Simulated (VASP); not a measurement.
# B16As15 (a cell with a defect) in VASP: a series of runs

Runs on B16As15 (a cell with a defect). Level: B3LYP. Tasks: single point.

Program: VASP 6.6.1. These are calculated values, not measurements. Logs are shortened: lines on timing, memory, paths and dates and some standing lists are left out, and cuts for length are marked.

## (1) The cell of the first run

The cell holds a defect, 31 atoms: a = 8.330 Å, b = 8.330 Å, c = 8.330 Å, α = 109.47°, β = 109.47°, γ = 109.47°.

## (2) Single point, B3LYP

Input file POSCAR:

```
B16As15
1.0
   -4.8093417967      4.8093417967     -4.8093417967
    4.8093417967      4.8093417967      4.8093417967
    4.8093417967     -4.8093417967     -4.8093417967
B As
16 15
Direct
    0.0000000000      0.0000000000      0.7500000000
    0.0000000000      0.2500000000      0.5000000000
    0.0000000000      0.5000000000      0.2500000000
    0.0000000000      0.7500000000      0.0000000000
    0.2500000000      0.0000000000      0.5000000000
    0.2500000000      0.2500000000      0.2500000000
    0.2500000000      0.5000000000      0.0000000000
    0.2500000000      0.7500000000      0.7500000000
    0.5000000000      0.0000000000      0.2500000000
    0.5000000000      0.2500000000      0.0000000000
    0.5000000000      0.5000000000      0.7500000000
    0.5000000000      0.7500000000      0.5000000000
    0.7500000000      0.0000000000      0.0000000000
    0.7500000000      0.2500000000      0.7500000000
    0.7500000000      0.5000000000      0.5000000000
    0.7500000000      0.7500000000      0.2500000000
    0.0000000000      0.0000000000      0.0000000000
    0.0000000000      0.2500000000      0.7500000000
    0.0000000000      0.5000000000      0.5000000000
    0.0000000000      0.7500000000      0.2500000000
    0.2500000000      0.0000000000      0.7500000000
    0.2500000000      0.2500000000      0.5000000000
    0.2500000000      0.5000000000      0.2500000000
    0.2500000000      0.7500000000      0.0000000000
    0.5000000000      0.0000000000      0.5000000000
    0.5000000000      0.2500000000      0.2500000000
    0.5000000000      0.5000000000      0.0000000000
    0.5000000000      0.7500000000      0.7500000000
    0.7500000000      0.0000000000      0.2500000000
    0.7500000000      0.2500000000      0.0000000000
    0.7500000000      0.7500000000      0.5000000000
```

Input file INCAR.step1:

```
SYSTEM = B16As15
PREC = Accurate ; ENCUT = 420
EDIFF = 1E-5 ; ISMEAR = -1
SIGMA = 0.01 ; LREAL = Auto
LASPH = .TRUE. ; NELM = 120
ALGO = Normal ; ISIF = 2
LWAVE = .TRUE. ; LCHARG = .FALSE.
GGA = PE ; NELECT = 124.0
NBANDS = 82 ; GGA_COMPAT = .FALSE.
```

Input file INCAR.step2:

```
SYSTEM = B16As15
PREC = Accurate ; ENCUT = 420
EDIFF = 1E-6 ; ISMEAR = -1
SIGMA = 0.01 ; LREAL = Auto
LASPH = .TRUE. ; NELM = 120
ALGO = Normal ; ISIF = 2
LWAVE = .FALSE. ; LCHARG = .FALSE.
GGA = B3 ; LHFCALC = .TRUE.
AEXX = 0.2 ; AGGAX = 0.72
AGGAC = 0.81 ; ALDAC = 0.19
PRECFOCK = Fast ; ISTART = 1
NELECT = 124.0 ; NBANDS = 82
GGA_COMPAT = .FALSE.
```

Input file KPOINTS:

```
Automatic mesh
0
Gamma
  1 1 1
  0.25 0.25 0.25
```

Potentials or basis: VASP PAW PBE potentials, release 64 (B, As).

Launch:

```
$ cat potpaw_PBE.64/B/POTCAR potpaw_PBE.64/As/POTCAR > POTCAR
$ cp INCAR.step1 INCAR
$ mpirun -np 1 vasp_std > vasp.out
$ cp INCAR.step2 INCAR
$ mpirun -np 1 vasp_std > vasp.out
```

OUTCAR:

```text
SYSTEM = B16As15
   PREC = Accurate
   ENCUT = 420
   EDIFF = 1E-6
   ISMEAR = -1
   LREAL = Auto
   LASPH = .TRUE.
   NELM = 120
   ISIF = 2
   GGA = B3
   LHFCALC = .TRUE.
   AEXX = 0.2
   PRECFOCK = Fast
   ISTART = 1
   NELECT = 124.0

 ion  position               nearest neighbor table
   1  0.000  0.000  0.750-  17 2.08  18 2.08  21 2.08  31 2.08
   2  0.000  0.250  0.500-  18 2.08  19 2.08  22 2.08  29 2.08
   3  0.000  0.500  0.250-  19 2.08  20 2.08  23 2.08  30 2.08
   4  0.000  0.750  0.000-  17 2.08  20 2.08  24 2.08
   5  0.250  0.000  0.500-  20 2.08  21 2.08  22 2.08  25 2.08
   6  0.250  0.250  0.250-  17 2.08  22 2.08  23 2.08  26 2.08
   7  0.250  0.500  0.000-  18 2.08  23 2.08  24 2.08  27 2.08
   8  0.250  0.750  0.750-  19 2.08  21 2.08  24 2.08  28 2.08
   9  0.500  0.000  0.250-  24 2.08  25 2.08  26 2.08  29 2.08
  10  0.500  0.250  0.000-  21 2.08  26 2.08  27 2.08  30 2.08
  11  0.500  0.500  0.750-  22 2.08  27 2.08  28 2.08
  12  0.500  0.750  0.500-  23 2.08  25 2.08  28 2.08  31 2.08
  13  0.750  0.000  0.000-  17 2.08  28 2.08  29 2.08  30 2.08
  14  0.750  0.250  0.750-  18 2.08  25 2.08  30 2.08
  15  0.750  0.500  0.500-  19 2.08  26 2.08  31 2.08
  16  0.750  0.750  0.250-  20 2.08  27 2.08  29 2.08  31 2.08
  17  0.000  0.000  0.000-   1 2.08   4 2.08   6 2.08  13 2.08
  18  0.000  0.250  0.750-   1 2.08   2 2.08   7 2.08  14 2.08
  19  0.000  0.500  0.500-   2 2.08   3 2.08   8 2.08  15 2.08
  20  0.000  0.750  0.250-   3 2.08   4 2.08   5 2.08  16 2.08
  21  0.250  0.000  0.750-   1 2.08   5 2.08   8 2.08  10 2.08
[... 8 lines left out ...]
  30  0.750  0.250  0.000-   3 2.08  10 2.08  13 2.08  14 2.08
  31  0.750  0.750  0.500-   1 2.08  12 2.08  15 2.08  16 2.08

  LATTYP: Found a body centered cubic cell.
 ALAT       =     9.6186835934

  Lattice vectors:

 A1 = (  -4.8093417967,   4.8093417967,  -4.8093417967)
 A2 = (   4.8093417967,   4.8093417967,   4.8093417967)
 A3 = (   4.8093417967,  -4.8093417967,  -4.8093417967)

Analysis of symmetry for initial positions (statically):
=====================================================================
 Subroutine PRICEL returns:
 Original cell was already a primitive cell.

 Routine SETGRP: Setting up the symmetry group for a
 body centered cubic supercell.

 Subroutine GETGRP returns: Found 24 space group operations
 (whereof  2 operations were pure point group operations)
 out of a pool of 48 trial point group operations.

The static configuration has the point symmetry C_1h.
 The point group associated with its full space group is T_d .

Analysis of symmetry for dynamics (positions and initial velocities):
=====================================================================
 Subroutine PRICEL returns:
 Original cell was already a primitive cell.

 Routine SETGRP: Setting up the symmetry group for a
 body centered cubic supercell.

 Subroutine GETGRP returns: Found 24 space group operations
 (whereof  2 operations were pure point group operations)
 out of a pool of 48 trial point group operations.

The dynamic configuration has the point symmetry C_1h.
 The point group associated with its full space group is T_d .

 Subroutine INISYM returns: Found 24 space group operations
 (whereof  2 operations are pure point group operations),
 and found     1 'primitive' translations

----------------------------------------------------------------------------------------

                                     Primitive cell

  volume of cell :     444.9558

  direct lattice vectors                    reciprocal lattice vectors
    -4.809341797  4.809341797 -4.809341797     0.000000000  0.103964330 -0.103964330
     4.809341797  4.809341797  4.809341797     0.103964330  0.103964330  0.000000000
     4.809341797 -4.809341797 -4.809341797     0.103964330  0.000000000 -0.103964330

  length of vectors
     8.330024343  8.330024343  8.330024343     0.147027766  0.147027766  0.147027766

  position of ions in fractional coordinates (direct lattice)
     0.000000000  0.000000000  0.750000000
     0.000000000  0.250000000  0.500000000
     0.000000000  0.500000000  0.250000000
     0.000000000  0.750000000  0.000000000
     0.250000000  0.000000000  0.500000000
     0.250000000  0.250000000  0.250000000
[... 23 lines left out ...]
     0.750000000  0.250000000  0.000000000
     0.750000000  0.750000000  0.500000000

  ion indices of the primitive-cell ions
   primitive index   ion index
                 1           1
                 2           2
                 3           3
                 4           4
                 5           5
                 6           6
[... 23 lines left out ...]
                30          30
                31          31

----------------------------------------------------------------------------------------

 KPOINTS: Automatic mesh

Automatic generation of k-mesh.
 Grid dimensions read from file:
 generate k-points for:    1    1    1

 Generating k-lattice:

  Cartesian coordinates                     Fractional coordinates (reciprocal lattice)
     0.000000000  0.103964330 -0.103964330     1.000000000  0.000000000  0.000000000
     0.103964330  0.103964330  0.000000000     0.000000000  1.000000000  0.000000000
     0.103964330  0.000000000 -0.103964330     0.000000000  0.000000000  1.000000000

  Length of vectors
     0.147027766  0.147027766  0.147027766

  Shift w.r.t. Gamma in fractional coordinates (k-lattice)
     0.250000000  0.250000000  0.250000000

 Subroutine IBZKPT returns following result:
 ===========================================

 Found      1 irreducible k-points:

 Following reciprocal coordinates:
            Coordinates               Weight
  0.250000  0.250000  0.250000      2.000000
   k-points           NKPTS =      1   k-points in BZ     NKDIM =      2   number of bands    NBANDS=     82
   number of dos      NEDOS =    301   number of ions     NIONS =     31
   total plane-waves  NPLWV = 175616
   dimension x,y,z NGX =    56 NGY =   56 NGZ =   56
   dimension x,y,z NGXF=   112 NGYF=  112 NGZF=  112
   ions per type =              16  15
   NGX,Y,Z   is equivalent  to a cutoff of  11.18, 11.18, 11.18 a.u.
   NGXF,Y,Z  is equivalent  to a cutoff of  22.35, 22.35, 22.35 a.u.
 SYSTEM =  B16As15
   PREC   = accura    normal or accurate (medium, high low for compatibility)
   ISTART =      1    job   : 0-new  1-cont  2-samecut
   ICHARG =      0    charge: 1-file 2-atom 10-const
   ISPIN  =      1    spin polarized calculation?
   LNONCOLLINEAR =      F non collinear calculations
   LSORBIT =      F    spin-orbit coupling
   LASPH  =      T    aspherical Exc in radial PAW
   ENCUT  =  420.0 eV  30.87 Ry    5.56 a.u.  13.92 13.92 13.92*2*pi/ulx,y,z
   NELM   =    120;   NELMIN=  2; NELMDL=  0     # of ELM steps
   EDIFF  = 0.1E-05   stopping-criterion for ELM
   LREAL  =      T    real-space projection
   EDIFFG = 0.1E-04   stopping-criterion for IOM
   NSW    =      0    number of steps for IOM
   IBRION =     -1    ionic relax: 0-MD 1-quasi-New 2-CG
   NFREE  =      0    steps in history (QN), initial steepest desc. (CG)
   ISIF   =      2    stress and relaxation
   ISYM   =      3    0-nonsym 1-usesym 2-fastsym
   POTIM  = 0.5000    time-step for ionic-motion
   TEBEG  =    0.0;   TEEND  =   0.0 temperature during run
   PSTRESS=    0.0 pullay stress
   NELECT =     124.0000    total number of electrons
   NUPDOWN=      -1.0000    fix difference up-down
   EMIN   =  10.00;   EMAX   =-10.00  energy-range for DOS
   EFERMI =   0.00;   METHOD = LEGACY
   ISMEAR =    -1;   SIGMA  =   0.01  broadening in eV -4-tet -1-fermi 0-gaus
   EFERMI_NEDOS =   21; number of points for ismear=-14 and -15
   IALGO  =     38    algorithm
   IMIX   =      1    mixing-type and parameters
     AMIX     =   0.40;   BMIX     =  1.00
     AMIX_MAG =   1.60;   BMIX_MAG =  1.00
  volume/ion in A,a.u.               =      14.35        96.86
  Fermi-wavevector in a.u.,A,eV,Ry     =   1.069325  2.020731 15.557665  1.143456
  Thomas-Fermi vector in A             =   2.205001
   LORBIT       =      0    0 simple, 1 ext, 2 COOP (PROOUT), +10 PAW based schemes
   GGA     = B3    functional components
   LHFCALC =     T    Hartree Fock is set to
   PRECFOCK=fast      Normal, Fast or Accurate (Low or Medium for compatibility)
   ENCUT4O =  -1.0   cutoff for four orbital integrals eV
   NKREDX  =     1    reduce k-point grid by
   NKREDY  =     1    reduce k-point grid by
   NKREDZ  =     1    reduce k-point grid by
   AEXX    =    0.2000 exact exchange contribution
   HFSCREEN=    0.0000 screening length (either q_TF or 0.3 A-1)
   HFSCREENC=   0.0000 screening length for correlation (either q_TF or 0.3 A-1)
   ENCUTFOCK=  -1.0 apply spherical cutoff to Coloumb kernel
   IVDW    =     0    specifies the selected vdW correction
   LEPSILON=     F    determine dielectric tensor
   LRPA    =     F    only Hartree local field effects (RPA)
 non-spin polarized calculation
  energy-cutoff  :      420.00
  volume of cell :      444.96
 maximum number of plane-waves:      8676
 NGX is ok and might be reduce to    56
  NGX = 30; NGY = 30; NGZ = 30

 number of electron     123.9999996 magnetization

 Free energy of the ion-electron system (eV)
  ---------------------------------------------------
  ext. energy  EPLUGINS =         0.00000000
  ---------------------------------------------------
  free energy    TOTEN  =      -181.01632196 eV

  energy without entropy =     -181.01632196  energy(sigma->0) =     -181.01632196

 E-fermi :   6.7361     XC(G=0):  -8.1550

 val. band max:        6.4935723141   @ k =   0.2500   0.2500   0.2500
 cond. band min:       7.4200852153   @ k =   0.2500   0.2500   0.2500
 fundamental gap:      0.9265129012
 Fermi energy:         6.7360759823

 k-point     1 :       0.2500    0.2500    0.2500
  band No.  band energies     occupation
      1     -10.4251      2.00000
      2     -10.4047      2.00000
      3     -10.4047      2.00000
      4      -9.8999      2.00000
      5      -8.1028      2.00000
      6      -8.0611      2.00000
[... 66 lines left out ...]
     73       9.1081      0.00000
     74       9.1131      0.00000
 [bands above 74 left out]

------------------------ aborting loop because EDIFF is reached ----------------------------------------

  FORCE on cell =-STRESS in cart. coord.  units (eV):
  Direction    XX          YY          ZZ          XY          YZ          ZX
  --------------------------------------------------------------------------------------
  -------------------------------------------------------------------------------------
  Total        8.6800372      8.6800372      8.6800372      0.0000000      0.0000000      0.0000000
  in kB       31.2546937     31.2546937     31.2546937      0.0000000      0.0000000      0.0000000
  external PRESSURE =      31.2546937 kB  Pullay stress =       0.0000000 kB

 VOLUME and BASIS-vectors are now :
 -----------------------------------------------------------------------------
  energy-cutoff  :      420.00
  volume of cell :      444.96
      direct lattice vectors                 reciprocal lattice vectors
    -4.809341797  4.809341797 -4.809341797     0.000000000  0.103964330 -0.103964330
     4.809341797  4.809341797  4.809341797     0.103964330  0.103964330  0.000000000
     4.809341797 -4.809341797 -4.809341797     0.103964330  0.000000000 -0.103964330

 POSITION                                       TOTAL-FORCE (eV/Angst)
 -----------------------------------------------------------------------------------
      3.60701     -3.60701     -3.60701        -0.027851     -0.012037     -0.027851
      3.60701     -1.20234     -1.20234         0.012037     -0.027851      0.027851
      3.60701      1.20234      1.20234        -0.027851      0.027851      0.012037
      3.60701      3.60701      3.60701         0.494272      0.494272     -0.494272
      1.20234     -1.20234     -3.60701         0.027851      0.012037     -0.027851
      1.20234      1.20234     -1.20234         0.027851      0.027851     -0.012037
[... 23 lines left out ...]
     -2.40467      4.80934     -2.40467         0.004509      0.478964      0.478964
      2.40467      4.80934     -2.40467         0.004509     -0.478964     -0.478964
 -----------------------------------------------------------------------------------
    total drift:                               -0.008742     -0.001006      0.000000

  FREE ENERGIE OF THE ION-ELECTRON SYSTEM (eV)
  ---------------------------------------------------
  free  energy   TOTEN  =      -181.0163219612 eV

  energy  without entropy=     -181.0163219611  energy(sigma->0) =     -181.01632196
```

Wall time 44 min (1 thread of Intel Xeon 8259CL, shared host); peak memory 0.49 GiB.

What came out:

* Free energy: -181.0163 eV
* Largest force: 0.856 eV/Å

Forces in eV/Å, atoms in the order of the input:
```
B   -0.028 -0.012 -0.028
B    0.012 -0.028  0.028
B   -0.028  0.028  0.012
B    0.494  0.494 -0.494
B    0.028  0.012 -0.028
B    0.028  0.028 -0.012
B    0.028 -0.028  0.012
B    0.028 -0.012  0.028
B    0.012  0.028 -0.028
B   -0.028  0.012  0.028
B    0.494 -0.494  0.494
B   -0.028 -0.028 -0.012
B   -0.012 -0.028 -0.028
B   -0.494 -0.494 -0.494
B   -0.494  0.494  0.494
B   -0.012  0.028  0.028
As  -0.479 -0.479  0.005
As   0.479  0.005  0.479
As   0.479 -0.479 -0.005
As  -0.479 -0.005  0.479
As   0.000  0.000  0.000
As  -0.005  0.479 -0.479
As   0.000  0.000  0.000
As  -0.005 -0.479  0.479
As   0.479  0.479  0.005
As   0.479 -0.005 -0.479
As  -0.479  0.479 -0.005
As  -0.479  0.005 -0.479
As   0.000  0.000  0.000
As   0.005  0.479  0.479
As   0.005 -0.479 -0.479
```

Caveat: the k points lie up to 0.92 Å⁻¹ apart, too coarse for converged energies, forces and pressures; the cell carries a net charge on a neutralising background, which shifts energy and pressure; the cell is charged against a uniform background, so pressure and absolute levels hang on convention; the PAW data sets were made with another functional, which shifts forces and pressure a little.

## (3) Single point, B3LYP

POSCAR is that of step 2.

Input file INCAR.step1:

```
  PREC = Accurate
  ENCUT = 420
  EDIFF = 1E-5
  ISMEAR = -1
  SIGMA = 0.01
  LREAL = Auto
  LASPH = T
  NELM = 120
  ALGO = Normal
  ISIF = 2
  LWAVE = T
  LCHARG = F
  GGA = PE
  NELECT = 122.0
  NBANDS = 82
  GGA_COMPAT = F
```

Input file INCAR.step2:

```
  PREC = Accurate
  ENCUT = 420
  EDIFF = 1E-6
  ISMEAR = -1
  SIGMA = 0.01
  LREAL = Auto
  LASPH = T
  NELM = 120
  ALGO = Normal
  ISIF = 2
  LWAVE = F
  LCHARG = F
  GGA = B3
  LHFCALC = T
  AEXX = 0.2
  AGGAX = 0.72
  AGGAC = 0.81
  ALDAC = 0.19
  PRECFOCK = Fast
  ISTART = 1
  NELECT = 122.0
  NBANDS = 82
  GGA_COMPAT = F
```

KPOINTS is that of step 2.

Potentials or basis: VASP PAW PBE potentials, release 64 (B, As).

Launch:

```
$ cat potpaw_PBE.64/B/POTCAR potpaw_PBE.64/As/POTCAR > POTCAR
$ cp INCAR.step1 INCAR
$ mpirun -np 1 vasp_std > vasp.out
$ cp INCAR.step2 INCAR
$ mpirun -np 1 vasp_std > vasp.out
```

Wall time 21 min (1 thread of Intel Xeon 8259CL, shared host); peak memory 0.49 GiB.

The run converged. Its results:

```yaml
Free_energy: -194.6446 eV
Largest_force: 1.116 eV/Å
```

Forces in eV/Å, atoms in the order of the input:
```
B   -0.048 -0.256 -0.048
B    0.256 -0.048  0.048
B   -0.048  0.048  0.256
B    0.644  0.644 -0.644
B    0.048  0.256 -0.048
B    0.048  0.048 -0.256
B    0.048 -0.048  0.256
B    0.048 -0.256  0.048
B    0.256  0.048 -0.048
B   -0.048  0.256  0.048
B    0.644 -0.644  0.644
B   -0.048 -0.048 -0.256
B   -0.256 -0.048 -0.048
B   -0.644 -0.644 -0.644
B   -0.644  0.644  0.644
B   -0.256  0.048  0.048
As  -0.448 -0.448  0.458
As   0.448  0.458  0.448
As   0.448 -0.448 -0.458
As  -0.448 -0.458  0.448
As   0.000  0.000  0.000
As  -0.458  0.448 -0.448
As   0.000  0.000  0.000
As  -0.458 -0.448  0.448
As   0.448  0.448  0.458
As   0.448 -0.458 -0.448
As  -0.448  0.448 -0.458
As  -0.448  0.458 -0.448
As   0.000  0.000  0.000
As   0.458  0.448  0.448
As   0.458 -0.448 -0.448
```

Levels at points of the mesh, in eV from the Fermi level:
```
           k point  band 58  band 59  band 60  band 61  band 62  band 63  band 64  band 65
(0.25, 0.25, 0.25)    -0.30    -0.30    -0.30    -0.30     3.02     3.02     3.02     4.77
```

Caveat: the k points lie up to 0.92 Å⁻¹ apart, too coarse for converged energies, forces and pressures; the cell carries a net charge on a neutralising background, which shifts energy and pressure; the cell is charged against a uniform background, so pressure and absolute levels hang on convention; the PAW data sets were made with another functional, which shifts forces and pressure a little.
